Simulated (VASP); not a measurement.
# Lu (P6_3/mmc) in VASP: a series of runs, part 2 of 2

VASP 6.6.1.

## 3. Relaxation of cell and atoms, PBE

This run uses another cell than the first one, of 29.50 Å³/atom.

File INCAR:

```
PREC = Accurate
ENCUT = 600
EDIFF = 1E-6
ISMEAR = 0
SIGMA = 0.1
LREAL = False
LASPH = True
NELM = 80
ALGO = Fast
ISIF = 3
LWAVE = False
LCHARG = False
GGA = PE
IBRION = 2
NSW = 100
EDIFFG = -0.005
```

File KPOINTS:

```
regular mesh
0
Gamma
  15 15 8
```

File POSCAR:

```
Lu
1.0
    3.5031000000      0.0000000000      0.0000000000
   -1.7515500000      3.0337735920      0.0000000000
    0.0000000000      0.0000000000      5.5509000000
Lu
2
Direct
    0.3333333333      0.6666666667      0.2500000000
    0.6666666667      0.3333333333      0.7500000000
```

Potentials or basis: VASP PAW PBE potentials, release 64 (Lu).

Started as:

```bash
$ cat potpaw_PBE.64/Lu/POTCAR > POTCAR
$ mpirun -np 1 vasp_std > vasp.out
```

OUTCAR:

```text
PREC = Accurate
   ENCUT = 600
   EDIFF = 1E-6
   ISMEAR = 0
   LREAL = False
   LASPH = True
   NELM = 80
   ISIF = 3
   GGA = PE
   IBRION = 2
   NSW = 100
   EDIFFG = -0.005

 ion  position               nearest neighbor table
   1  0.333  0.667  0.250-   2 3.43   2 3.43   2 3.43   2 3.43   2 3.43   2 3.43
   2  0.667  0.333  0.750-   1 3.43   1 3.43   1 3.43   1 3.43   1 3.43   1 3.43

  LATTYP: Found a hexagonal cell.
 ALAT       =     3.5031000000
 C/A-ratio  =     1.5845679541

  Lattice vectors:

 A1 = (   3.5031000000,   0.0000000000,   0.0000000000)
 A2 = (  -1.7515500000,   3.0337735920,   0.0000000000)
 A3 = (   0.0000000000,   0.0000000000,   5.5509000000)

Analysis of symmetry for initial positions (statically):
[... 366 lines left out ...]
  free energy    TOTEN  =        -9.05049034 eV

  energy without entropy =       -9.03293481  energy(sigma->0) =       -9.04171258

 E-fermi :   2.2052     XC(G=0): -10.6506

 val. band max:        2.1999164980   @ k =   0.2667   0.1333   0.3750
 cond. band min:       2.2079589354   @ k =   0.3333   0.1333   0.2500
 fundamental gap:      0.0080424375
 Fermi energy:         2.2051606991

 k-point     1 :       0.0000    0.0000    0.0000
  band No.  band energies     occupation
      1     -53.9874      2.00000
      2     -53.9517      2.00000
      3     -24.9311      2.00000
      4     -24.5072      2.00000
      5     -24.5072      2.00000
      6     -24.4221      2.00000
[... 781 lines left out ...]
     29       4.7622      0.00000
     30       7.5422      0.00000

 [... further k-points ...]

------------------------ aborting loop because EDIFF is reached ----------------------------------------

  FORCE on cell =-STRESS in cart. coord.  units (eV):
  Direction    XX          YY          ZZ          XY          YZ          ZX
  --------------------------------------------------------------------------------------
  -------------------------------------------------------------------------------------
  Total       -0.0054482     -0.0054482     -0.0097603      0.0000000     -0.0000000      0.0000000
  in kB       -0.1494489     -0.1494489     -0.2677336      0.0000000     -0.0000000      0.0000000
  external PRESSURE =      -0.1888771 kB  Pullay stress =       0.0000000 kB
[... 17 lines left out ...]
  FREE ENERGIE OF THE ION-ELECTRON SYSTEM (eV)
  ---------------------------------------------------
  free  energy   TOTEN  =        -9.0504903432 eV

  energy  without entropy=       -9.0329348081  energy(sigma->0) =       -9.04171258

 reached required accuracy - stopping structural energy minimisation
```

OSZICAR:

```text
N       E                     dE             d eps       ncg     rms          rms(c)
DAV:   1     0.266364273541E+03    0.26636E+03   -0.21258E+04 11454   0.595E+03
DAV:   2     0.231938944481E+02   -0.24317E+03   -0.23573E+03  8730   0.579E+02
DAV:   3    -0.582505957009E+01   -0.29019E+02   -0.28505E+02 11232   0.130E+02
[... 239 lines left out ...]
RMM:   3    -0.905048597833E+01    0.29679E-05   -0.46499E-05  9570   0.324E-02    0.435E-03
RMM:   4    -0.905048750668E+01   -0.15284E-05   -0.10013E-05  7055   0.243E-02    0.266E-03
RMM:   5    -0.905048897220E+01   -0.14655E-05   -0.63784E-06  5981   0.114E-02    0.307E-03
RMM:   6    -0.905049026799E+01   -0.12958E-05   -0.36758E-06  5794   0.128E-02    0.179E-03
RMM:   7    -0.905049034322E+01   -0.75222E-07   -0.22892E-06  4407   0.668E-03
  12 F= -.90504903E+01 E0= -.90417126E+01  d E =-.453965E-07
```

CONTCAR:

```text
Lu
   1.00000000000000
     3.5108543151386127    0.0000000000000000    0.0000000000000000
    -1.7554271575693063    3.0404890258990069    0.0000000000000000
     0.0000000000000000   -0.0000000000000000    5.4716277608808861
  Lu
     2
Direct
     0.3333333332999970    0.6666666667000030    0.2500000000000000
     0.6666666667000030    0.3333333332999970    0.7500000000000000

  0.00000000E+00  0.00000000E+00  0.00000000E+00
  0.00000000E+00  0.00000000E+00  0.00000000E+00
```

It took 33 min on 1 thread of Intel Xeon 6975P-C (Granite Rapids), shared host; peak memory 0.42 GiB.

What came out:

```yaml
Free_energy: -9.0505 eV
Relaxed_volume: 29.20 Å³/atom
Relaxed_cell: a = 3.511 Å, b = 3.511 Å, c = 5.472 Å, α = 90.00°, β = 90.00°, γ = 120.00°
Space_group_after_relaxing_to_0.1_Å: P6_3/mmc (No. 194)
Energy_gained_by_relaxing: 1.7 meV/atom
Ionic_steps: 12
Pressure_after_relaxing: 0.0 GPa
Band_gap_on_the_k_mesh: zero (bands 25 and 26 overlap by 1.87 eV)
```

The path:
| step | energy change (eV) | largest force (eV/Å) | pressure (GPa) | volume (Å³) |
| --- | --- | --- | --- | --- |
| 1 | 0.0000 | 0.0000 | -0.79 | 58.99 |
| 2 | -0.0020 | 0.0000 | 0.28 | 57.76 |
| 3 | -0.0023 | 0.0000 | 0.30 | 58.25 |
| 4 | -0.0034 | 0.0000 | 0.01 | 58.38 |
| 5 | -0.0034 | 0.0000 | -0.12 | 58.41 |
| 6 | -0.0034 | 0.0000 | 0.03 | 58.40 |
| 7 | -0.0034 | 0.0000 | 0.16 | 58.40 |
| 8 | -0.0033 | 0.0000 | -0.07 | 58.61 |
| 9 | -0.0033 | 0.0000 | -0.74 | 58.54 |
| 10 | -0.0034 | 0.0000 | -0.06 | 58.42 |
| 11 | -0.0034 | 0.0000 | -0.03 | 58.41 |
| 12 | -0.0034 | 0.0000 | -0.02 | 58.41 |

Final structure:
```yaml
crystal:
  lattice:
    - [3.51085, 0.00000, 0.00000]
    - [-1.75543, 3.04049, 0.00000]
    - [0.00000, 0.00000, 5.47163]
  atoms:
    - { symbol: Lu, position: [0.33333, 0.66667, 0.25000] }
    - { symbol: Lu, position: [0.66667, 0.33333, 0.75000] }
```

Caveat: spin-orbit coupling is left out, which moves the levels of the heavy elements.

## 4. Single point, PBE

This run uses another cell than the first one, of 29.50 Å³/atom.

File INCAR:

```
SYSTEM = Lu
  ALGO = Normal
  EDIFF = 1E-6
  ENCUT = 600
  GGA = PE
  GGA_COMPAT = .False.
  ISIF = 2
  ISMEAR = 0
  LASPH = .True.
  LCHARG = .False.
  LREAL = .False.
  LWAVE = .False.
  NBANDS = 32
  NELM = 120
  PREC = Accurate
  SIGMA = 0.1
```

File KPOINTS:

```
k-points
0
Gamma
  6 6 4
  0 0 0
```

POSCAR is that of step 3.

Started as:

```bash
$ cat potpaw_PBE.64/Lu/POTCAR > POTCAR
$ mpirun -np 1 vasp_std > vasp.out
```

It took 25 s on 1 thread of Intel Xeon 8481C, shared host; peak memory 0.22 GiB.

Results (log left out):

```
Free energy            : -9.0687 eV
Pressure               : -0.5 GPa
Band gap on the k mesh : zero (bands 25 and 26 overlap by 1.76 eV)
```

Stress tensor (GPa, compression positive):
```
 0.19  0.00  0.00
 0.00  0.19  0.00
 0.00  0.00 -1.76
```

Levels at points of the mesh, in eV from the Fermi level:
| k point | band 23 | band 24 | band 25 | band 26 | band 27 | band 28 |
| --- | --- | --- | --- | --- | --- | --- |
| (0.00, 0.00, 0.00) | -4.93 | -2.46 | 0.49 | 2.16 | 2.16 | 2.44 |
| (0.50, 0.00, 0.00) | -2.36 | -1.42 | -0.87 | -0.37 | 1.48 | 1.88 |
| (0.00, 0.00, 0.50) | -4.42 | -4.42 | 1.10 | 1.10 | 2.09 | 2.09 |
| (0.50, 0.00, 0.50) | -2.12 | -2.12 | 0.04 | 0.04 | 1.29 | 1.29 |

Caveat: spin-orbit coupling is left out, which moves the levels of the heavy elements.

## 5. Overview

```tsv
task	cell	k mesh	cutoff (eV)	gap on the mesh (eV)	pressure (GPa)
single point	a = 3.507, b = 3.507, c = 5.461 Å, angles 90.0, 90.0, 120.0°, 2 atoms	15 × 15 × 8	520	none	0.0
relaxation of cell and atoms	relaxed from a = 3.503, b = 3.503, c = 5.551 Å, angles 90.0, 90.0, 120.0°, 2 atoms	15 × 15 × 8	600	none	0.0
single point	a = 3.503, b = 3.503, c = 5.551 Å, angles 90.0, 90.0, 120.0°, 2 atoms	6 × 6 × 4	600	none	-0.5
```

Alike in all rows: level PBE; potentials or basis VASP PAW PBE potentials, release 64 (Lu); no spin polarisation; smearing gaussian 0.1 eV.

Caveats: spin-orbit coupling is left out, which moves the levels of the heavy elements.

Total energies depend on the potentials used, so only differences within one code and one set of settings carry meaning.

The gap in the log of VASP goes by the Fermi energy; the results here count the filled bands.